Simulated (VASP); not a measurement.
Here is a VASP 6.6.1 calculation.

File INCAR:

```
SYSTEM = TiO2
  ALGO = Normal
  EDIFF = 1E-8
  ENCUT = 520
  GGA = PE
  GGA_COMPAT = .False.
  ISIF = 2
  ISMEAR = 1
  LASPH = .True.
  LCHARG = .False.
  LEFG = .True.
  LREAL = .False.
  LWAVE = .False.
  NBANDS = 60
  NELM = 120
  PREC = Accurate
  SIGMA = 0.025
```

KPOINTS

```
k-points
0
Gamma
  6 5 5
  0 0 0
```

The input POSCAR:

```
TiO2
1.0
    4.5453495500      0.0000000000      0.0000000000
    0.0000000000      5.5196194400      0.0000000000
    0.0000000000      0.0000000000      4.9091968600
Ti O
4 8
Direct
    0.5000000000      0.6729909300      0.7500000000
    0.0000000000      0.8270090700      0.2500000000
    0.5000000000      0.3270090700      0.2500000000
    0.0000000000      0.1729909300      0.7500000000
    0.7285493800      0.6182753600      0.0813509200
    0.2285493800      0.8817246400      0.9186490800
    0.7714506200      0.8817246400      0.5813509200
    0.2714506200      0.6182753600      0.4186490800
    0.7285493800      0.3817246400      0.5813509200
    0.2285493800      0.1182753600      0.4186490800
    0.7714506200      0.1182753600      0.0813509200
    0.2714506200      0.3817246400      0.9186490800
```

Potentials or basis: VASP PAW PBE potentials, release 64 (Ti_sv, O).

Command:

```console
$ cat potpaw_PBE.64/Ti_sv/POTCAR potpaw_PBE.64/O/POTCAR > POTCAR
$ mpirun -np 1 vasp_std > vasp.out
```

**Question.** Predict the pressure.

**Answer.** 4.8 GPa.

**Question.** What does it give for the band gap on the k mesh?

**Answer.** 2.63 eV (least direct gap 2.65 eV).

**Question.** What does it give for the largest force?

**Answer.** 0.086 eV/Å.

Forces on the atoms (eV/Å):
```
Ti   0.000  0.086  0.000
Ti   0.000 -0.086  0.000
Ti   0.000 -0.086  0.000
Ti   0.000  0.086  0.000
O    0.045  0.011  0.006
O    0.045 -0.011 -0.006
O   -0.045 -0.011  0.006
O   -0.045  0.011 -0.006
O    0.045 -0.011  0.006
O    0.045  0.011 -0.006
O   -0.045  0.011  0.006
O   -0.045 -0.011 -0.006
```

Caveat: the cell stands under pressure; without QUAD_EFG the Cq values of the log hold for a quadrupole moment of 1 mb, not for the nuclei. A k mesh can miss the band edges.

Time and hardware: the VASP run behind this (12 atoms in its input) took 10 min of wall time on one MPI rank of virtual AMD Turin. The host was shared, so the time is rough.
